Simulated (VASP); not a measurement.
Wanted: the native input for a VASP 6.6.1 run.

```
Task                               : single point
Functional                         : PBE0
Potentials or basis                : VASP PAW PBE potentials, release 64 (Na_pv, Hg)
Cutoff                             : 400 eV
k mesh                             : 4 × 4 × 2
Occupations                        : methfessel-paxton, width 0.0515 eV
Spin                               : no spin polarisation
Dipole correction                  : no
Grid for exact exchange (PRECFOCK) : Normal
Further INCAR settings             : ALGO = Normal; EDIFF = 1e-06; NBANDS = 20
Share of exact exchange            : 0.25
```

Na2Hg:

```
Na Hg
1.0
     3.61950    0.00000    0.00000
    -1.80975    3.13459    0.00000
     0.00000    0.00000    5.89966
Na Hg
2 1
Direct
  0.33333 0.66667 0.26100
  0.66667 0.33333 0.79600
  0.00000 0.00000 0.02800
```

These files were run (other wordings do the same):

POSCAR

```
Na2Hg
1.0
    3.6195010000      0.0000000000      0.0000000000
   -1.8097500000      3.1345860000      0.0000000000
    0.0000000000      0.0000000000      5.8996630000
Na Hg
2 1
Direct
    0.3333300000      0.6666700000      0.2610000000
    0.6666700000      0.3333300000      0.7960000000
    0.0000000000      0.0000000000      0.0280000000
```

INCAR.step1

```
SYSTEM = Na2Hg
PREC = Accurate
ENCUT = 400
EDIFF = 1E-5
ISMEAR = 1
SIGMA = 0.0515
LREAL = .False.
LASPH = .True.
NELM = 120
ALGO = Normal
ISIF = 2
LWAVE = .True.
LCHARG = .False.
GGA = PE
NBANDS = 20
GGA_COMPAT = .False.
```

INCAR.step2

```
SYSTEM = Na2Hg
PREC = Accurate
ENCUT = 400
EDIFF = 1E-6
ISMEAR = 1
SIGMA = 0.0515
LREAL = .False.
LASPH = .True.
NELM = 120
ALGO = Normal
ISIF = 2
LWAVE = .False.
LCHARG = .False.
GGA = PE
LHFCALC = .True.
AEXX = 0.25
PRECFOCK = Normal
ISTART = 1
NBANDS = 20
GGA_COMPAT = .False.
```

KPOINTS

```
regular mesh
0
Gamma
  4 4 2
  0 0 0
```

Potentials or basis: VASP PAW PBE potentials, release 64 (Na_pv, Hg).

The run is started by

```bash
$ cat potpaw_PBE.64/Na_pv/POTCAR potpaw_PBE.64/Hg/POTCAR > POTCAR
$ cp INCAR.step1 INCAR
$ mpirun -np 1 vasp_std > vasp.out
$ cp INCAR.step2 INCAR
$ mpirun -np 1 vasp_std > vasp.out
```

Results of the run:

```yaml
Pressure: 22.2 GPa
Largest_force: 2.949 eV/Å
Band_gap_on_the_k_mesh: zero (bands 13 and 14 overlap by 1.41 eV)
```

Caveat: the k points lie up to 0.53 Å⁻¹ apart, too coarse for converged energies and pressures of a metal; the PAW data sets were made with another functional, which shifts forces and pressure a little; spin-orbit coupling is left out, which moves the levels of the heavy elements.

Wall time 19 min on 1 thread of Intel Xeon 8259CL, on a shared host, peak memory 0.17 GiB.
